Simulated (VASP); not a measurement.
# In2WSe3 in VASP: further runs

In2WSe3 is run at these levels: PBE; tasks: single point.

Everything below comes from runs of VASP 6.6.1. Logs are shortened: lines on timing, memory, paths and dates and some standing lists are left out, and cuts for length are marked.

## 1. The cell of the first run

The typed cell holds 6 atoms: a = 3.431 Å, b = 3.454 Å, c = 15.601 Å, α = 89.56°, β = 89.69°, γ = 60.22°.

## 2. Single point, PBE

INCAR

```
PREC     = Accurate       # precision mode
ENCUT    = 500            # plane-wave cutoff, eV
EDIFF    = 1E-6           # SCF threshold, eV
ISMEAR   = 0              # smearing method
SIGMA    = 0.1            # smearing width, eV
LREAL    = False          # projectors in reciprocal space
LASPH    = True           # aspherical terms in the spheres
NELM     = 120            # most SCF steps
ALGO     = Normal         # electronic algorithm
ISIF     = 2              # what is computed and relaxed
LWAVE    = False          # write WAVECAR
LCHARG   = False          # write CHGCAR
GGA      = PE             # functional
NBANDS   = 38             # bands
GGA_COMPAT= False
```

KPOINTS

```
regular mesh
0
Gamma
  6 6 1
```

POSCAR

```
In2WSe3
1.0
    3.4307634736      0.0000000000      0.0000000000
    1.7155103992      2.9983131117      0.0000000000
    0.0831417550      0.0912304430     15.6002228441
In W Se
2 1 3
Direct
    0.3344268317      0.3440846160      0.6364281041
    0.3369511070      0.3522339670      0.3632050959
    0.9965118985      0.9874438189      0.0001825843
    0.6646771333      0.6561853673      0.8954192395
    0.6627945324      0.6497916686      0.1049482232
    0.0046384970      0.0102605623      0.4998167530
```

Potentials or basis: VASP PAW PBE potentials, release 64 (In_d, W_sv, Se).

Launch:

```
$ cat potpaw_PBE.64/In_d/POTCAR potpaw_PBE.64/W_sv/POTCAR potpaw_PBE.64/Se/POTCAR > POTCAR
$ mpirun -np 1 vasp_std > vasp.out
```

OUTCAR:

```text
PREC = Accurate
   ENCUT = 500
   EDIFF = 1E-6
   ISMEAR = 0
   LREAL = False
   LASPH = True
   NELM = 120
   ISIF = 2
   GGA = PE

 ion  position               nearest neighbor table
   1  0.334  0.344  0.636-   6 2.91   6 2.92   6 2.92
   2  0.337  0.352  0.363-   6 2.91   6 2.92   6 2.92
   3  0.997  0.987  0.000-   4 2.57   5 2.57   4 2.57   5 2.57   5 2.58   4 2.58
   4  0.665  0.656  0.895-   3 2.57   3 2.57   3 2.58
   5  0.663  0.650  0.105-   3 2.57   3 2.57   3 2.58
   6  0.005  0.010  0.500-   1 2.91   2 2.91   2 2.92   2 2.92   1 2.92   1 2.92

  LATTYP: Found a triclinic cell.
 ALAT       =     3.4307634736
 B/A-ratio  =     1.7359938820
 C/A-ratio  =     4.5473001180
 COS(alpha) =     0.0016607899
 COS(beta)  =     0.0053293567
 COS(gamma) =     0.8640367417

  Lattice vectors:

 A1 = (  -3.4307634736,   0.0000000000,   0.0000000000)
 A2 = (  -5.1460165480,   2.9983131117,   0.0000000000)
 A3 = (  -0.0831417550,  -0.0912304430, -15.6002228441)

Analysis of symmetry for initial positions (statically):
=====================================================================
 Subroutine PRICEL returns:
 Original cell was already a primitive cell.

 Routine SETGRP: Setting up the symmetry group for a
 triclinic supercell.

 Subroutine GETGRP returns: Found  1 space group operations
 (whereof  1 operations were pure point group operations)
 out of a pool of  2 trial point group operations.

The static configuration has the point symmetry C_1 .

Analysis of symmetry for dynamics (positions and initial velocities):
=====================================================================
 Subroutine PRICEL returns:
 Original cell was already a primitive cell.

 Routine SETGRP: Setting up the symmetry group for a
 triclinic supercell.

 Subroutine GETGRP returns: Found  1 space group operations
 (whereof  1 operations were pure point group operations)
 out of a pool of  2 trial point group operations.

The dynamic configuration has the point symmetry C_1 .

 Subroutine INISYM returns: Found  1 space group operations
 (whereof  1 operations are pure point group operations),
 and found     1 'primitive' translations

----------------------------------------------------------------------------------------

                                     Primitive cell

  volume of cell :     160.4717

  direct lattice vectors                    reciprocal lattice vectors
     3.430763474  0.000000000  0.000000000     0.291480310 -0.166772943 -0.000578159
     1.715510399  2.998313112  0.000000000     0.000000000  0.333520871 -0.001950437
     0.083141755  0.091230443 15.600222844     0.000000000  0.000000000  0.064101648

  length of vectors
     3.430763474  3.454396828 15.600711148     0.335818880  0.333526574  0.064101648

  position of ions in fractional coordinates (direct lattice)
     0.334426832  0.344084616  0.636428104
     0.336951107  0.352233967  0.363205096
     0.996511899  0.987443819  0.000182584
     0.664677133  0.656185367  0.895419240
     0.662794532  0.649791669  0.104948223
     0.004638497  0.010260562  0.499816753

  ion indices of the primitive-cell ions
   primitive index   ion index
                 1           1
                 2           2
                 3           3
                 4           4
                 5           5
                 6           6

----------------------------------------------------------------------------------------

 KPOINTS: regular mesh

Automatic generation of k-mesh.
 Grid dimensions read from file:
 generate k-points for:    6    6    1

 Generating k-lattice:

  Cartesian coordinates                     Fractional coordinates (reciprocal lattice)
     0.048580052 -0.027795491 -0.000096360     0.166666667 -0.000000000  0.000000000
     0.000000000  0.055586812 -0.000325073     0.000000000  0.166666667  0.000000000
     0.000000000  0.000000000  0.064101648     0.000000000  0.000000000  1.000000000

  Length of vectors
     0.055969813  0.055587762  0.064101648

  Shift w.r.t. Gamma in fractional coordinates (k-lattice)
     0.000000000  0.000000000  0.000000000

 Subroutine IBZKPT returns following result:
 ===========================================

 Found     20 irreducible k-points:

 Following reciprocal coordinates:
            Coordinates               Weight
  0.000000  0.000000  0.000000      1.000000
  0.166667  0.000000  0.000000      2.000000
  0.333333 -0.000000  0.000000      2.000000
  0.500000 -0.000000  0.000000      1.000000
  0.000000  0.166667  0.000000      2.000000
  0.166667  0.166667  0.000000      2.000000
[... 12 lines left out ...]
  0.333333  0.500000  0.000000      2.000000
  0.500000  0.500000  0.000000      1.000000
   k-points           NKPTS =     20   k-points in BZ     NKDIM =     20   number of bands    NBANDS=     38
   number of dos      NEDOS =    301   number of ions     NIONS =      6
   total plane-waves  NPLWV =  94080
   dimension x,y,z NGX =    28 NGY =   28 NGZ =  120
   dimension x,y,z NGXF=    56 NGYF=   56 NGZF=  240
   ions per type =               2   1   3
   NGX,Y,Z   is equivalent  to a cutoff of  13.57, 13.48, 12.79 a.u.
   NGXF,Y,Z  is equivalent  to a cutoff of  27.14, 26.95, 25.58 a.u.
 SYSTEM =  unknown system
   PREC   = accura    normal or accurate (medium, high low for compatibility)
   ISTART =      0    job   : 0-new  1-cont  2-samecut
   ICHARG =      2    charge: 1-file 2-atom 10-const
   ISPIN  =      1    spin polarized calculation?
   LNONCOLLINEAR =      F non collinear calculations
   LSORBIT =      F    spin-orbit coupling
   LASPH  =      T    aspherical Exc in radial PAW
   ENCUT  =  500.0 eV  36.75 Ry    6.06 a.u.   6.26  6.30 28.44*2*pi/ulx,y,z
   NELM   =    120;   NELMIN=  2; NELMDL= -5     # of ELM steps
   EDIFF  = 0.1E-05   stopping-criterion for ELM
   LREAL  =      F    real-space projection
   EDIFFG = 0.1E-04   stopping-criterion for IOM
   NSW    =      0    number of steps for IOM
   IBRION =     -1    ionic relax: 0-MD 1-quasi-New 2-CG
   NFREE  =      0    steps in history (QN), initial steepest desc. (CG)
   ISIF   =      2    stress and relaxation
   ISYM   =      2    0-nonsym 1-usesym 2-fastsym
   POTIM  = 0.5000    time-step for ionic-motion
   TEBEG  =    0.0;   TEEND  =   0.0 temperature during run
   PSTRESS=    0.0 pullay stress
   NELECT =      58.0000    total number of electrons
   NUPDOWN=      -1.0000    fix difference up-down
   EMIN   =  10.00;   EMAX   =-10.00  energy-range for DOS
   EFERMI =   0.00;   METHOD = LEGACY
   ISMEAR =     0;   SIGMA  =   0.10  broadening in eV -4-tet -1-fermi 0-gaus
   EFERMI_NEDOS =   21; number of points for ismear=-14 and -15
   IALGO  =     38    algorithm
   IMIX   =      4    mixing-type and parameters
     AMIX     =   0.40;   BMIX     =  1.00
     AMIX_MAG =   1.60;   BMIX_MAG =  1.00
  volume/ion in A,a.u.               =      26.75       180.49
  Fermi-wavevector in a.u.,A,eV,Ry     =   1.166142  2.203688 18.502377  1.359886
  Thomas-Fermi vector in A             =   2.302659
   LORBIT       =      0    0 simple, 1 ext, 2 COOP (PROOUT), +10 PAW based schemes
   GGA     = PE    functional components
   LHFCALC =     F    Hartree Fock is set to
   AEXX    =    0.0000 exact exchange contribution
   IVDW    =     0    specifies the selected vdW correction
   LEPSILON=     F    determine dielectric tensor
   LRPA    =     F    only Hartree local field effects (RPA)
 non-spin polarized calculation
 Gauss-broadening in eV      SIGMA  =   0.10
  energy-cutoff  :      500.00
  volume of cell :      160.47
 maximum number of plane-waves:      4087
 NGX is ok and might be reduce to    28
   NGX = 13   NGY = 13   NGZ = 57

 number of electron      58.0000002 magnetization

 Free energy of the ion-electron system (eV)
  ---------------------------------------------------
  ext. energy  EPLUGINS =         0.00000000
  ---------------------------------------------------
  free energy    TOTEN  =       -30.30937727 eV

  energy without entropy =      -30.29826796  energy(sigma->0) =      -30.30382262

 E-fermi :   5.0252     XC(G=0):  -9.3970

 val. band max:        5.0010606424   @ k =   0.1667   0.1667   0.0000
 cond. band min:       5.0663885842   @ k =   0.0000   0.1667   0.0000
 fundamental gap:      0.0653279418
 Fermi energy:         5.0252415786

 k-point     1 :       0.0000    0.0000    0.0000
  band No.  band energies     occupation
      1     -70.1660      2.00000
      2     -34.3157      2.00000
      3     -34.3125      2.00000
      4     -34.3028      2.00000
      5     -10.3574      2.00000
      6      -9.5041      2.00000
[... 30 lines left out ...]
     37      11.2160      0.00000
     38      11.5461      0.00000

 k-point     2 :       0.1667    0.0000    0.0000
  band No.  band energies     occupation
      1     -70.1647      2.00000
      2     -34.3424      2.00000
      3     -34.3199      2.00000
      4     -34.3058      2.00000
      5     -10.0251      2.00000
      6      -9.5110      2.00000
[... 30 lines left out ...]
     37      10.6727      0.00000
     38      10.9824      0.00000

 k-point     3 :       0.3333   -0.0000    0.0000
  band No.  band energies     occupation
      1     -70.1621      2.00000
      2     -34.4113      2.00000
      3     -34.3378      2.00000
      4     -34.2925      2.00000
      5      -9.5785      2.00000
      6      -9.4655      2.00000
[... 30 lines left out ...]
     37       9.6951      0.00000
[... 617 lines left out ...]
 k-point    19 :       0.3333    0.5000    0.0000
  band No.  band energies     occupation
      1     -70.1609      2.00000
      2     -34.4292      2.00000
      3     -34.3616      2.00000
      4     -34.2861      2.00000
      5      -9.5800      2.00000
      6      -9.4284      2.00000
[... 30 lines left out ...]
     37       9.1110      0.00000
     38       9.2723      0.00000

 k-point    20 :       0.5000    0.5000    0.0000
  band No.  band energies     occupation
      1     -70.1608      2.00000
      2     -34.4459      2.00000
      3     -34.3462      2.00000
      4     -34.2859      2.00000
      5      -9.6131      2.00000
      6      -9.4936      2.00000
[... 30 lines left out ...]
     37       8.5614      0.00000
     38       9.4415      0.00000

------------------------ aborting loop because EDIFF is reached ----------------------------------------

  FORCE on cell =-STRESS in cart. coord.  units (eV):
  Direction    XX          YY          ZZ          XY          YZ          ZX
  --------------------------------------------------------------------------------------
  -------------------------------------------------------------------------------------
  Total       -0.1044308     -0.3485816      0.5721996      0.0010658      0.0017859      0.0014358
  in kB       -1.0426550     -3.4802988      5.7129391      0.0106414      0.0178306      0.0143353
  external PRESSURE =       0.3966618 kB  Pullay stress =       0.0000000 kB

 VOLUME and BASIS-vectors are now :
 -----------------------------------------------------------------------------
  energy-cutoff  :      500.00
  volume of cell :      160.47
      direct lattice vectors                 reciprocal lattice vectors
     3.430763474  0.000000000  0.000000000     0.291480310 -0.166772943 -0.000578159
     1.715510399  2.998313112  0.000000000     0.000000000  0.333520871 -0.001950437
     0.083141755  0.091230443 15.600222844     0.000000000  0.000000000  0.064101648

 POSITION                                       TOTAL-FORCE (eV/Angst)
 -----------------------------------------------------------------------------------
      1.79053      1.08974      9.92842         0.000398      0.004339      0.070790
      1.79046      1.08924      5.66608         0.000255      0.004815     -0.070585
      5.11278      2.96068      0.00285        -0.000212     -0.001607      0.000103
      3.48049      2.04914     13.96874        -0.000054      0.000624     -0.030412
      3.39734      1.95785      1.63722        -0.000665      0.000372      0.029782
      0.07507      0.07636      7.79725         0.000279     -0.008543      0.000323
 -----------------------------------------------------------------------------------
    total drift:                                0.000504     -0.000118     -0.000116

  FREE ENERGIE OF THE ION-ELECTRON SYSTEM (eV)
  ---------------------------------------------------
  free  energy   TOTEN  =       -30.3093772679 eV

  energy  without entropy=      -30.2982679647  energy(sigma->0) =      -30.30382262
```

Run time: 5.2 min. Hardware: 1 thread of Intel Xeon (Emerald Rapids), shared host; peak memory 0.35 GiB.

What came out:

```yaml
Free_energy: -30.3094 eV
Pressure: 0.0 GPa
Largest_force: 0.071 eV/Å
Band_gap_on_the_k_mesh: zero (bands 29 and 30 overlap by 0.90 eV)
```

Forces in eV/Å, atoms in the order of the input:
```
In   0.000  0.004  0.071
In   0.000  0.005 -0.071
W    0.000 -0.002  0.000
Se   0.000  0.001 -0.030
Se  -0.001  0.000  0.030
Se   0.000 -0.009  0.000
```

Stress tensor (GPa, compression positive):
```
-0.10  0.00  0.00
 0.00 -0.35  0.00
 0.00  0.00  0.57
```

Levels at points of the mesh, in eV from the Fermi level:
```csv
k point,band 25,band 26,band 27,band 28,band 29,band 30,band 31,band 32,band 33,band 34
"(0.00, 0.00, 0.00)",-2.47,-1.79,-0.99,0.40,0.46,1.59,1.63,1.79,1.82,1.90
"(0.50, 0.00, 0.00)",-2.60,-2.30,-1.87,-1.51,-1.03,-0.39,0.93,1.21,1.30,2.55
"(0.00, 0.50, 0.00)",-2.65,-2.22,-1.91,-1.54,-0.93,-0.44,0.93,1.22,1.26,2.55
"(0.50, 0.50, 0.00)",-2.61,-2.30,-1.86,-1.52,-1.03,-0.40,0.93,1.20,1.30,2.58
```

Caveat: the k points lie up to 0.40 Å⁻¹ apart, too coarse for converged energies and pressures of a metal; spin-orbit coupling is left out, which moves the levels of the heavy elements.

## 3. Single point, PBE

This run uses another cell than the first one, of 21.43 Å³/atom.

INCAR

```
SYSTEM = In2WSe3
PREC     = Accurate       ! precision mode
ENCUT    = 500            ! plane-wave cutoff, eV
EDIFF    = 1E-6           ! SCF threshold, eV
ISMEAR   = 0              ! smearing method
SIGMA    = 0.15           ! smearing width, eV
LREAL    = .FALSE.        ! projectors in reciprocal space
LASPH    = .TRUE.         ! aspherical terms in the spheres
NELM     = 120            ! most SCF steps
ALGO     = Normal         ! electronic algorithm
ISIF     = 2              ! what is computed and relaxed
LWAVE    = .FALSE.        ! write WAVECAR
LCHARG   = .FALSE.        ! write CHGCAR
GGA      = PE             ! functional
NBANDS   = 38             ! bands
GGA_COMPAT= .FALSE.
```

KPOINTS

```
regular mesh
0
G
  3 3 2
  0 0 0
```

POSCAR

```
In2WSe3
1.0
    4.6309517063      0.0000000030      0.0000000000
   -2.3154758558      4.0105218199      0.0000000000
    0.0000000000      0.0000000000      6.9231422018
In W Se
2 1 3
Direct
    0.0000000000      0.0000000000      0.7417889959
    0.0000000000      0.0000000000      0.2582110041
    0.3333333333      0.6666666667      0.5000000000
    0.3333333333      0.6666666667      0.0000000000
    0.6666666667      0.3333333333      0.5000000000
    0.6666666667      0.3333333333      0.0000000000
```

Potentials or basis: VASP PAW PBE potentials, release 64 (In_d, W_sv, Se).

Launch:

```
$ cat potpaw_PBE.64/In_d/POTCAR potpaw_PBE.64/W_sv/POTCAR potpaw_PBE.64/Se/POTCAR > POTCAR
$ mpirun -np 1 vasp_std > vasp.out
```

Run time: 38 s. Hardware: 1 thread of Intel Xeon 8481C, shared host; peak memory 0.25 GiB.

Results (log left out):

* Free energy: -25.3943 eV
* Pressure: 0.1 GPa
* Largest force: 0.048 eV/Å
* Band gap on the k mesh: zero (bands 29 and 30 overlap by 0.31 eV)

Forces on the atoms (eV/Å):
```
In   0.000  0.000 -0.048
In   0.000  0.000  0.048
W    0.000  0.000  0.000
Se   0.000  0.000  0.000
Se   0.000  0.000  0.000
Se   0.000  0.000  0.000
```

Stress tensor (GPa, compression positive):
```
0.02 0.00 0.00
0.00 0.02 0.00
0.00 0.00 0.21
```

Levels at points of the mesh, in eV from the Fermi level:
```
           k point  band 27  band 28  band 29  band 30  band 31  band 32
(0.00, 0.00, 0.00)    -0.53    -0.47    -0.47    -0.16     0.17     1.08
(0.00, 0.00, 0.50)    -1.12    -0.73    -0.05    -0.05     1.30     1.33
```

Caveat: the k points lie up to 0.52 Å⁻¹ apart; spin-orbit coupling is left out, which moves the levels of the heavy elements.

## 4. Single point, PBE

This run uses another cell than the first one, of 25.56 Å³/atom.

INCAR

```
ALGO     = Normal         # electronic algorithm
EDIFF    = 1E-6           # SCF threshold, eV
ENCUT    = 500            # plane-wave cutoff, eV
GGA      = PE             # functional
GGA_COMPAT= False        
ISIF     = 2              # what is computed and relaxed
ISMEAR   = 0              # smearing method
LASPH    = True           # aspherical terms in the spheres
LCHARG   = False          # write CHGCAR
LREAL    = False          # projectors in reciprocal space
LWAVE    = False          # write WAVECAR
NBANDS   = 38             # bands
NELM     = 120            # most SCF steps
PREC     = Accurate       # precision mode
SIGMA    = 0.1            # smearing width, eV
```

KPOINTS

```
k-points
0
Gamma
  6 6 1
```

POSCAR

```
In2WSe3
1.0
    3.4091312386      0.0000000000      0.0000000000
   -1.7045656193      2.9523942575      0.0000000000
    0.0000000000      0.0000000000     15.2352288600
In W Se
2 1 3
Direct
    0.6666666667      0.3333333333      0.6458626777
    0.6666666667      0.3333333333      0.3541373223
    0.0000000000      0.0000000000      0.0000000000
    0.3333333333      0.6666666667      0.8919421248
    0.3333333333      0.6666666667      0.1080578752
    0.0000000000      0.0000000000      0.5000000000
```

Launch:

```
$ cat potpaw_PBE.64/In_d/POTCAR potpaw_PBE.64/W_sv/POTCAR potpaw_PBE.64/Se/POTCAR > POTCAR
$ mpirun -np 1 vasp_std > vasp.out
```

It took 90 s on 1 thread of Intel Xeon 8481C, shared host; peak memory 0.29 GiB.

Results (log left out):

* Free energy: -30.2731 eV
* Pressure: 0.3 GPa
* Largest force: 0.299 eV/Å
* Band gap on the k mesh: zero (bands 29 and 30 overlap by 1.44 eV)

Forces in eV/Å, atoms in the order of the input:
```
In   0.000  0.000 -0.299
In   0.000  0.000  0.299
W    0.000  0.000  0.000
Se   0.000  0.000  0.033
Se   0.000  0.000 -0.033
Se   0.000  0.000  0.000
```

Stress tensor (GPa, compression positive):
```
 0.77  0.00  0.00
 0.00  0.77  0.00
 0.00  0.00 -0.76
```

Levels at points of the mesh, in eV from the Fermi level:
```
           k point  band 27  band 28  band 29  band 30  band 31  band 32
(0.00, 0.00, 0.00)    -1.34     0.46     0.46     1.39     1.47     1.47
(0.50, 0.00, 0.00)    -2.22    -1.99    -1.00    -0.97     0.61     0.84
```

Caveat: the k points lie up to 0.41 Å⁻¹ apart, too coarse for converged energies and pressures of a metal; spin-orbit coupling is left out, which moves the levels of the heavy elements.

## 5. Summary

```csv
cell,k mesh,smearing,gap on the mesh (eV),pressure (GPa),largest force (eV/Å)
"a = 3.431, b = 3.454, c = 15.601 Å, angles 89.6, 89.7, 60.2°, 6 atoms, atomic positions A",6 × 6 × 1,gaussian 0.1 eV,none,0.0,0.07
"a = 4.631, b = 4.631, c = 6.923 Å, angles 90.0, 90.0, 120.0°, 6 atoms, atomic positions B",3 × 3 × 2,gaussian 0.15 eV,none,0.1,0.05
"a = 3.409, b = 3.409, c = 15.235 Å, angles 90.0, 90.0, 120.0°, 6 atoms, atomic positions C",6 × 6 × 1,gaussian 0.1 eV,none,0.3,0.30
```

Alike in all rows: task single point; level PBE; potentials or basis VASP PAW PBE potentials, release 64 (In_d, W_sv, Se); no spin polarisation; cutoff (eV) 500.

Caveats: all runs use coarse meshes; spin-orbit coupling is left out, which moves the levels of the heavy elements.

Absolute energies hang on the potentials; compare differences alone.

The gap in the log of VASP goes by the Fermi energy; the results here count the filled bands.